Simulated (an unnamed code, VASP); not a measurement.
Al25Cu: VASP beside the unnamed code

```
CELL_PARAMETERS angstrom
0.00000 5.97412 5.97412
5.97412 0.00000 5.97412
5.97412 5.97412 0.00000
ATOMIC_POSITIONS crystal
Cu 0.00000 0.00000 0.34845
Al 0.00000 0.00000 0.66831
Al 0.99676 0.31797 0.00884
Al 0.99824 0.33008 0.33350
Al 0.99897 0.33349 0.66762
Al 0.00103 0.66651 0.00009
Al 0.00324 0.68203 0.32357
Al 0.00176 0.66992 0.66183
Al 0.31797 0.99676 0.00884
Al 0.33008 0.99824 0.33350
Al 0.33349 0.99897 0.66762
Al 0.33305 0.33305 0.99700
Al 0.33399 0.33399 0.33309
Al 0.33197 0.33197 0.66857
Al 0.33296 0.66704 0.99738
Al 0.33046 0.66954 0.33494
Al 0.33641 0.66359 0.66617
Al 0.66651 0.00103 0.00009
Al 0.68203 0.00324 0.32357
Al 0.66992 0.00176 0.66183
Al 0.66704 0.33296 0.99738
Al 0.66954 0.33046 0.33494
Al 0.66359 0.33641 0.66617
Al 0.66601 0.66601 0.00108
Al 0.66803 0.66803 0.33252
Al 0.66695 0.66695 0.66310
```

Alike in both runs: functional LDA; k mesh 4 × 4 × 4; occupations methfessel-paxton of order 1, width 0.1 eV; no spin polarisation.

The unnamed code relaxed the structure, and its values are those at the end. VASP's run is a single point on that final structure, the one shown.

|  | VASP | unnamed code |
| --- | --- | --- |
| version | VASP 6.6.1 | unnamed code |
| potentials or method | VASP PAW LDA potentials, release 64 (Cu, Al) | scalar-relativistic, plane waves, PAW |
| plane-wave cutoff (eV) | 520 | 420 |
| valence electrons in the cell | 86 | 94 |

|  | VASP | unnamed code | unnamed code less VASP |
| --- | --- | --- | --- |
| gap on the k mesh at the Fermi level (eV) | none | none | - |
| rms of the force components (eV/Å) | 0.003 | 0.001 | -0.0023 |

LDA's correlation is that of Perdew and Zunger in VASP and of Perdew and Wang (1992) in the unnamed code. A gap of «none» marks a metal or a gap that the smearing closes. VASP's potentials hold 86 valence electrons a cell and the unnamed code's 94, so a difference there can come from the potentials and not from the codes.

Cost of the runs:

- unnamed code: 54 s of wall time on 4 threads of an Intel Xeon Platinum 8259CL (Skylake/Cascade Lake), started by `dft run input.yaml --threads 4 --pin off --max-ram 14336MiB --backend cpu --events-out ev --progress --plain --runs-dir out`.

Each time is that of a single run on a shared host, so it is rough. The unnamed code's time covers its whole relaxation, of 5 steps. The unnamed code was a development build.
